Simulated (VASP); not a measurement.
# Cd2TeO: single point with PBE

The system is Cd2TeO.

```xyz
4
Lattice="-3.3768 1.7193 3.9122 3.3768 -1.7193 3.9122 3.3768 1.7193 -3.9122" Properties=species:S:1:pos:R:3 pbc="T T T"
Cd    0.0000    0.0000    5.3853
Cd    0.0000    0.0000    2.4391
Te    0.0000    1.7193    0.0000
O     3.3768    0.0000    0.0000
```

The cell was generated, and may not be a known phase.

| Quantity | Value |
| --- | --- |
| Program | VASP 6.6.1 |
| Task | single point |
| Functional | PBE |
| Potentials or basis | VASP PAW PBE potentials, release 64 (Cd, Te, O) |
| Cutoff | 600 eV |
| k mesh | 4 × 4 × 4 |
| Occupations | gaussian, width 0.15 eV |
| Spin | no spin polarisation |
| Dipole correction | no |
| Further INCAR settings | ALGO = Normal; EDIFF = 1e-06; NBANDS = 26 |

```
Pressure               : 0.9 GPa
Largest force          : 0.064 eV/Å
Band gap on the k mesh : zero (bands 18 and 19 overlap by 1.53 eV)
```

Forces in eV/Å, atoms in the order of the input:
```
Cd   0.000  0.000  0.064
Cd   0.000  0.000 -0.064
Te   0.000  0.000  0.000
O    0.000  0.000  0.000
```

Stress tensor (GPa, compression positive):
```
0.75 0.00 0.00
0.00 0.97 0.00
0.00 0.00 1.02
```

Levels at points of the mesh, in eV from the Fermi level:
```
           k point  band 16  band 17  band 18  band 19  band 20  band 21
(0.00, 0.00, 0.00)    -2.12    -1.85    -1.18     0.34     1.24     4.15
(0.50, 0.00, 0.00)    -2.05    -1.96    -1.59     0.38     2.42     3.39
(0.00, 0.50, 0.00)    -2.41    -2.11     0.93     1.08     2.05     3.80
(0.50, 0.50, 0.00)    -1.78    -0.92    -0.83    -0.61     2.00     3.66
(0.50, 0.50, 0.50)    -2.26    -1.01    -0.80     1.20     4.41     4.49
```

Run time: 76 s on 1 thread of Intel(R) Xeon(R) Processor (Emerald Rapids), with other jobs on the host, peak memory 0.35 GiB.

Caveat: the k points lie up to 0.50 Å⁻¹ apart, too coarse for converged energies and pressures of a metal; spin-orbit coupling is left out, which moves the levels of the heavy elements.
